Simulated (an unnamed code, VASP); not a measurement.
One calculation of NiO, two programs

The input INCAR:

```
SYSTEM = NiO
ALGO = Normal
EDIFF = 1E-7
ENCUT = 520
GGA = PS
ISIF = 2
ISMEAR = 0
ISPIN = 2
LASPH = .TRUE.
LCHARG = .TRUE.
LELF = .TRUE.
LMAXMIX = 4
LORBIT = 11
LREAL = .FALSE.
LVHAR = .TRUE.
LWAVE = .FALSE.
MAGMOM = 1.4 0
NBANDS = 19
NELM = 150
PREC = Accurate
SIGMA = 0.05
```

Contents of KPOINTS:

```
k-points
0
G
  12 12 12
  0 0 0
```

Contents of POSCAR:

```
NiO
1.0
    0.0000000000      2.1690571268      2.1690571268
    2.1690571268      0.0000000000      2.1690571268
    2.1690571268      2.1690571268      0.0000000000
Ni O
1 1
Direct
    0.0000000000      0.0000000000      0.0000000000
    0.2500000000      0.2500000000      0.2500000000
```

Input for the unnamed code:

```yaml
crystal:
  lattice:
    - [0.0, 2.1690571268, 2.1690571268]
    - [2.1690571268, 0.0, 2.1690571268]
    - [2.1690571268, 2.1690571268, 0.0]
  atoms:
    - { symbol: Ni, position: [0.0, 0.0, 0.0], spin: 1.4 }
    - { symbol: O, position: [0.25, 0.25, 0.25] }
basis:
  ecutwfc: 420
  ecutrho_ratio: 4
kpoints:
  mp_grid: { grid: [12, 12, 12] }
hamiltonian:
  xc: pbesol
scf:
  occupations: { method: gaussian, width: 0.05 }
output:
  forces: true
  stress: true
  eigenvalues: true
  populations: true
magnetization:
  spin_polarized: true
```

Alike in both runs: task single point; functional PBEsol; k mesh 12 × 12 × 12; occupations gaussian, width 0.05 eV; collinear spin.

```csv
,VASP,unnamed code
version,VASP 6.6.1,unnamed code
potentials or method,"VASP PAW PBE potentials, release 64 (Ni, O)","scalar-relativistic, plane waves, PAW"
plane-wave cutoff (eV),520,420
valence electrons in the cell,16,24
```

VASP gave:

* gap on the k mesh at the Fermi level (eV): none
* pressure (GPa): 7.7
* net moment per atom (μB): 0.81
* size of the moment on the site where the two differ most (μB): 1.27

Which values does the unnamed code return?

gap on the k mesh at the Fermi level (eV): none; pressure (GPa): 7.5; net moment per atom (μB): 0.82; size of the moment on the site where the two differ most (μB): 1.24.

VASP's potentials were made for PBE, not for PBEsol. Site moments also hang on the region over which each program counts them. A gap of «none» marks a metal or a gap that the smearing closes. VASP's potentials hold 16 valence electrons a cell and the unnamed code's 24, so a difference there can come from the potentials and not from the codes.

Run times:

- unnamed code: 2.9 s of wall time on 4 threads (processor not recorded), started by `dft run input.yaml --threads 4 --pin off --max-ram 4096MiB --backend cpu --events-out ev --progress --plain --runs-dir out`.

Each time is that of a single run on a host shared with other jobs, which can slow it. A run may also have computed things that aren't shown. The unnamed code was a development build.
